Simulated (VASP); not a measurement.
Set up this calculation in VASP 6.6.1, as the native input.

* Task: single point
* Functional: PBE
* Dispersion: D3(BJ)
* Potentials or basis: VASP PAW PBE potentials, release 64 (K_sv, Na_pv)
* Cutoff: 520 eV
* k mesh: 2 × 2 × 2
* Occupations: fermi-dirac, width 0.15 eV
* Spin: no spin polarisation
* Dipole correction: no
* Further INCAR settings: LREAL = Auto; ALGO = Normal; EDIFF = 1e-07; NBANDS = 90

The structure of K16Na (a cell with a defect) lies in POSCAR:

```
K16Na
1.0
   10.4600000000      0.0000000000      0.0000000000
    0.0000000000     10.4600000000      0.0000000000
    0.0000000000      0.0000000000     10.4600000000
K Na
16 1
Direct
    0.0000718929     -0.0505866157      0.0132563098
    0.5002256214     -0.0127452199      0.0105763862
    0.0001314532      0.5558697897      0.0195878585
   -0.0000030593      0.0189762906      0.5275042065
    0.2302282983      0.2501418738      0.2242718929
    0.5002424474      0.5118473231      0.0110652964
    0.4996482792      0.0069771511      0.4694322180
    0.7696531549      0.2501332696      0.2245519120
   -0.0000134799      0.4814594646      0.5260922562
    0.2442623327      0.7520884321      0.2815024857
    0.3001091778      0.2491157744      0.7339715105
    0.4996906310      0.4928869025      0.4688338432
    0.7557395793      0.7520660612      0.2816326960
    0.6991494264      0.2490411090      0.7330132887
    0.2638738050      0.7484500956      0.7392845124
    0.7362268642      0.7484477055      0.7391769598
   -0.0007877629      0.2554362333     -0.1220313576
```

One way to write it, as run:

INCAR

```
PREC     = Accurate       # precision mode
ENCUT    = 520            # plane-wave cutoff, eV
EDIFF    = 1E-7           # SCF threshold, eV
ISMEAR   = -1             # smearing method
SIGMA    = 0.15           # smearing width, eV
LREAL    = Auto         
LASPH    = True           # aspherical terms in the spheres
NELM     = 100            # most SCF steps
ALGO     = Normal         # electronic algorithm
ISIF     = 2              # what is computed and relaxed
LWAVE    = False          # write WAVECAR
LCHARG   = True           # write CHGCAR
GGA      = PE             # functional
IVDW     = 12             # dispersion correction
LELF     = True           # ELF
LVHAR    = True         
NBANDS   = 90             # bands
```

KPOINTS

```
Automatic mesh
0
Gamma
  2 2 2
```

Potentials or basis: VASP PAW PBE potentials, release 64 (K_sv, Na_pv).

Command:

```bash
$ cat potpaw_PBE.64/K_sv/POTCAR potpaw_PBE.64/Na_pv/POTCAR > POTCAR
$ mpirun -np 1 vasp_std > vasp.out
```

Results of the run:

The pressure is 0.1 GPa and the largest force is 0.023 eV/Å. The band gap on the k mesh is zero (an odd number of electrons rules out a gap without spin polarisation) and the dispersion energy per atom is -0.121 eV.

It took 31 min on 1 thread of Oxide Virtual Turin-like Processor, on a shared host, peak memory 1.2 GiB.
